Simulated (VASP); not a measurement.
# CmAs (P1) in VASP: single point with PBE+U

Aim: the single point of CmAs with PBE+U.

All numbers are computed with VASP 6.6.1; they aren't measurements. Logs are shortened: lines on timing, memory, paths and dates and some standing lists are left out, and cuts for length are marked.

## Step 1: The cell of the first run

The typed cell holds 4 atoms: a = 4.082 Å, b = 4.368 Å, c = 6.123 Å, α = 87.53°, β = 90.99°, γ = 92.33°.

## Step 2: Single point, PBE+U, collinear spin

The input, INCAR:

```
SYSTEM = CmAs
PREC = Accurate ; ENCUT = 500
EDIFF = 1E-6 ; ISMEAR = -1
SIGMA = 0.1 ; LREAL = .FALSE.
LASPH = .TRUE. ; NELM = 200
ALGO = Normal ; ISIF = 2
LWAVE = .FALSE. ; LCHARG = .TRUE.
ISPIN = 2 ; MAGMOM = 7 -7 0 0
LORBIT = 11 ; LMAXMIX = 6
LDAU = .TRUE. ; LDAUTYPE = 2
LDAUL = 3 -1 ; LDAUU = 3.93 0
LDAUJ = 0 0 ; LDAUPRINT = 1
GGA = PE ; LELF = .TRUE.
LVHAR = .TRUE. ; NBANDS = 35
GGA_COMPAT = .FALSE.
```

The input, KPOINTS:

```
Automatic mesh
0
Gamma
  5 4 3
  0 0.5 0.5
```

The input, POSCAR:

```
CmAs
1.0
   -2.9463160000     -0.0354280000      2.8255070000
    3.1475870000      0.0935730000      3.0267790000
    0.1290000000      6.1212490000      0.0581450000
Cm As
2 2
Direct
    0.9735500000      0.0440420000      0.4714010000
    0.5117400000      0.5607020000      0.9987270000
    0.0220860000      0.9356920000      0.0262640000
    0.5054850000      0.5140350000      0.4613870000
```

Potentials or basis: VASP PAW PBE potentials, release 64 (Cm, As).

Command:

```
cat potpaw_PBE.64/Cm/POTCAR potpaw_PBE.64/As/POTCAR > POTCAR
mpirun -np 1 vasp_std > vasp.out
```

OUTCAR:

```text
SYSTEM = CmAs
   PREC = Accurate
   ENCUT = 500
   EDIFF = 1E-6
   ISMEAR = -1
   LREAL = .FALSE.
   LASPH = .TRUE.
   NELM = 200
   ISIF = 2
   ISPIN = 2
   LORBIT = 11
   GGA = PE

 ion  position               nearest neighbor table
   1  0.974  0.044  0.471-   3 2.80   4 2.86   4 2.93   4 2.94
   2  0.512  0.561  0.999-   3 2.60   3 2.65   4 2.83
   3  0.022  0.936  0.026-   2 2.60   2 2.65   1 2.80
   4  0.505  0.514  0.461-   2 2.83   1 2.86   1 2.93   1 2.94

  LATTYP: Found a triclinic cell.
 ALAT       =     6.1228842191
 B/A-ratio  =     1.2030231246
 C/A-ratio  =     1.9244903300
 COS(alpha) =     0.0022737940
 COS(beta)  =     0.5576268526
 COS(gamma) =     0.8056341374

  Lattice vectors:

 A1 = (  -0.1290000000,  -6.1212490000,  -0.0581450000)
 A2 = (   3.0185870000,  -6.0276760000,   2.9686340000)
 A3 = (  -9.3704900000,  -6.3438230000,  -3.2861960000)

Analysis of symmetry for initial positions (statically):
=====================================================================
 Subroutine PRICEL returns:
 Original cell was already a primitive cell.

 Routine SETGRP: Setting up the symmetry group for a
 triclinic supercell.

 Subroutine GETGRP returns: Found  1 space group operations
 (whereof  1 operations were pure point group operations)
 out of a pool of  2 trial point group operations.

The static configuration has the point symmetry C_1 .

Analysis of symmetry for dynamics (positions and initial velocities):
[... 246 lines left out ...]
  o =  0.0235  v = -0.3110  0.0554 -0.3762 -0.8539  0.1313  0.1044 -0.0374  0.0000  0.0000  0.0000  0.0000  0.0000  0.0000  0.0000      0.0000  0.0000  0.0000  0.0000  0.0000  0.0000  0.0000  0.0000  0.0000  0.0000  0.0000  0.0000  0.0000  0.0000
  o =  0.9879  v =  0.0000  0.0000  0.0000  0.0000  0.0000  0.0000  0.0000 -0.0736  0.0176 -0.1690  0.6898 -0.5807 -0.2534  0.2974      0.0000  0.0000  0.0000  0.0000  0.0000  0.0000  0.0000  0.0000  0.0000  0.0000  0.0000  0.0000  0.0000  0.0000
  o =  0.9889  v =  0.0000  0.0000  0.0000  0.0000  0.0000  0.0000  0.0000 -0.0210 -0.9535 -0.0654  0.0873  0.0028  0.2753  0.0518      0.0000  0.0000  0.0000  0.0000  0.0000  0.0000  0.0000  0.0000  0.0000  0.0000  0.0000  0.0000  0.0000  0.0000
  o =  0.9891  v =  0.0000  0.0000  0.0000  0.0000  0.0000  0.0000  0.0000  0.5096 -0.1490 -0.4549 -0.0084  0.3680 -0.6048  0.0990      0.0000  0.0000  0.0000  0.0000  0.0000  0.0000  0.0000  0.0000  0.0000  0.0000  0.0000  0.0000  0.0000  0.0000
  o =  0.9895  v =  0.0000  0.0000  0.0000  0.0000  0.0000  0.0000  0.0000  0.3781  0.2560 -0.3734  0.2765  0.2074  0.6952  0.2223      0.0000  0.0000  0.0000  0.0000  0.0000  0.0000  0.0000  0.0000  0.0000  0.0000  0.0000  0.0000  0.0000  0.0000
  o =  0.9902  v =  0.0000  0.0000  0.0000  0.0000  0.0000  0.0000  0.0000  0.2111 -0.0029 -0.4601 -0.2481 -0.5441  0.0965 -0.6139      0.0000  0.0000  0.0000  0.0000  0.0000  0.0000  0.0000  0.0000  0.0000  0.0000  0.0000  0.0000  0.0000  0.0000
  o =  0.9911  v =  0.0000  0.0000  0.0000  0.0000  0.0000  0.0000  0.0000  0.7280 -0.0523  0.6370  0.1144 -0.1972  0.0098 -0.0968      0.0000  0.0000  0.0000  0.0000  0.0000  0.0000  0.0000  0.0000  0.0000  0.0000  0.0000  0.0000  0.0000  0.0000
  o =  0.9914  v =  0.0000  0.0000  0.0000  0.0000  0.0000  0.0000  0.0000 -0.1300  0.0071  0.0574  0.6045  0.3865 -0.0391 -0.6807      0.0000  0.0000  0.0000  0.0000  0.0000  0.0000  0.0000  0.0000  0.0000  0.0000  0.0000  0.0000  0.0000  0.0000

 number of electron      46.0000000 magnetization      -0.0023123

 Free energy of the ion-electron system (eV)
  ---------------------------------------------------
  ext. energy  EPLUGINS =         0.00000000
  ---------------------------------------------------
  free energy    TOTEN  =       -48.06081038 eV

  energy without entropy =      -48.05662737  energy(sigma->0) =      -48.05871887

 E-fermi :   6.9621     XC(G=0): -10.1851

 val. band max:        6.6512365508   @ k =   0.0000   0.1250   0.1667
 cond. band min:       7.3590817663   @ k =   0.4000  -0.3750   0.1667
 fundamental gap:      0.7078452155
 Fermi energy:         6.9620980837

 spin component 1

 k-point     1 :       0.0000    0.1250    0.1667
  band No.  band energies     occupation
      1     -45.2484      1.00000
      2     -41.2801      1.00000
      3     -15.1040      1.00000
      4     -15.0060      1.00000
      5     -14.9561      1.00000
      6     -12.2399      1.00000
[... 1817 lines left out ...]
     34      10.7954      0.00000
     35      11.3445      0.00000

 [... further k-points ...]
[... 5 lines left out ...]
  --------------------------------------------------------------------------------------
  -------------------------------------------------------------------------------------
  Total        3.0665647      0.6282479      5.3260514     -0.4323899     -0.0201984     -2.6377416
  in kB       45.0873009      9.2370473     78.3082377     -6.3573720     -0.2969738    -38.7823704
  external PRESSURE =      44.2108620 kB  Pullay stress =       0.0000000 kB

 VOLUME and BASIS-vectors are now :
 -----------------------------------------------------------------------------
  energy-cutoff  :      500.00
  volume of cell :      108.97
      direct lattice vectors                 reciprocal lattice vectors
    -2.946316000 -0.035428000  2.825507000    -0.169974871  0.001903619  0.176700238
     3.147587000  0.093573000  3.026779000     0.158737550 -0.004916968  0.165462972
     0.129000000  6.121249000  0.058145000    -0.003410320  0.163451534 -0.001506675

 POSITION                                       TOTAL-FORCE (eV/Angst)
 -----------------------------------------------------------------------------------
     -2.66895      2.85519      2.91149        -0.685980      0.859620      0.032211
      0.38595      6.14779      3.20112        -1.554536     -0.995863     -2.261116
      2.88349      0.24754      2.89606         1.838616     -1.073244      2.267948
      0.18817      2.85446      3.01095         0.401900      1.209487     -0.039043
 -----------------------------------------------------------------------------------
    total drift:                                0.000134      0.000027      0.000460

  FREE ENERGIE OF THE ION-ELECTRON SYSTEM (eV)
  ---------------------------------------------------
  free  energy   TOTEN  =       -48.0608103802 eV

  energy  without entropy=      -48.0566273679  energy(sigma->0) =      -48.05871887

 total charge

# of ion       s       p       d       f       tot
--------------------------------------------------
    1        2.161   6.252   0.721   6.988  16.122
    2        2.177   6.261   0.831   7.000  16.269
    3        1.224   1.683   0.021   0.000   2.927
    4        1.211   1.636   0.016   0.000   2.862
--------------------------------------------------
tot          6.773  15.831   1.589  13.987  38.180

 magnetization (x)

# of ion       s       p       d       f       tot
--------------------------------------------------
    1        0.027  -0.105   0.135   6.842   6.899
    2       -0.029   0.097  -0.147  -6.825  -6.903
    3        0.005   0.038  -0.004   0.000   0.039
    4       -0.004  -0.041   0.002   0.000  -0.043
--------------------------------------------------
tot         -0.001  -0.011  -0.014   0.018  -0.008
```

OSZICAR:

```text
N       E                     dE             d eps       ncg     rms          rms(c)
DAV:   1     0.409542707705E+03    0.40954E+03   -0.19357E+04  4200   0.153E+03
DAV:   2     0.486849520226E+02   -0.36086E+03   -0.33119E+03  4928   0.346E+02
DAV:   3    -0.381984979980E+02   -0.86883E+02   -0.83889E+02  4697   0.154E+02
DAV:   4    -0.461477930803E+02   -0.79493E+01   -0.78446E+01  7216   0.410E+01
[... 33 lines left out ...]
DAV:  38    -0.480608042174E+02    0.35363E-05   -0.19765E-05  6688   0.295E-02    0.117E-01
DAV:  39    -0.480608064386E+02   -0.22212E-05   -0.38607E-06  5402   0.155E-02    0.100E-01
DAV:  40    -0.480608112828E+02   -0.48441E-05   -0.81374E-07  3090   0.208E-02    0.856E-02
DAV:  41    -0.480608100997E+02    0.11831E-05   -0.21523E-05  6392   0.457E-02    0.549E-02
DAV:  42    -0.480608103802E+02   -0.28049E-06   -0.62138E-06  5880   0.138E-02
   1 F= -.48060810E+02 E0= -.48058719E+02  d E =-.418301E-02  mag=    -0.0021
```

It took 10 min on 1 thread of Intel Xeon Platinum 8488C (Sapphire Rapids), shared host; peak memory 0.37 GiB.

What came out:

- Free energy: -48.0608 eV
- Pressure: 4.4 GPa
- Largest force: 3.111 eV/Å
- Band gap on the k mesh: 0.71 eV (least direct gap 0.87 eV)
- Net moment: 0.00 μB per cell
- Site moments: Cm +6.90, -6.90; As +0.04, -0.04 μB
- Valence electrons inside the program's atomic spheres: Cm 16.12, 16.27; As 2.93, 2.86

Forces on the atoms (eV/Å):
```
Cm  -0.686  0.860  0.032
Cm  -1.555 -0.996 -2.261
As   1.839 -1.073  2.268
As   0.402  1.209 -0.039
```

Levels at points of the mesh, in eV from the valence-band top:
Spin up:
| k point | band 19 | band 20 | band 21 | band 22 | band 23 | band 24 | band 25 | band 26 | band 27 | band 28 |
| --- | --- | --- | --- | --- | --- | --- | --- | --- | --- | --- |
| (0.00, 0.12, 0.17) | -1.83 | -1.23 | -0.74 | -0.46 | 0.00 | 0.87 | 1.58 | 2.27 | 2.42 | 3.02 |
Spin down:
| k point | band 20 | band 21 | band 22 | band 23 | band 24 | band 25 | band 26 | band 27 |
| --- | --- | --- | --- | --- | --- | --- | --- | --- |
| (0.00, 0.12, 0.17) | -1.31 | -0.73 | -0.42 | -0.20 | 1.23 | 1.71 | 2.27 | 2.35 |

Eigenvalues of the final occupation matrices:
| site | spin | trace | eigenvalues |
| --- | --- | --- | --- |
| site 1 f | 1 | 6.93 | 0.99 0.99 0.99 0.99 0.99 0.99 0.99 |
| site 1 f | 2 | 0.07 | 0.00 0.01 0.01 0.01 0.01 0.02 0.02 |
| site 2 f | 1 | 0.09 | 0.00 0.01 0.01 0.01 0.02 0.02 0.02 |
| site 2 f | 2 | 6.93 | 0.99 0.99 0.99 0.99 0.99 0.99 0.99 |

Caveat: the magnetic or orbital state may not be the lowest; the stress differs along the axes, from 1 to 8 GPa; spin-orbit coupling is left out, which moves the levels of the heavy elements; a shifted mesh leaves out Γ, where band edges can lie; the U is typed as a test and isn't derived for this compound; forces of over 1 eV/Å act on the atoms, so gaps and moduli don't describe the material at rest.
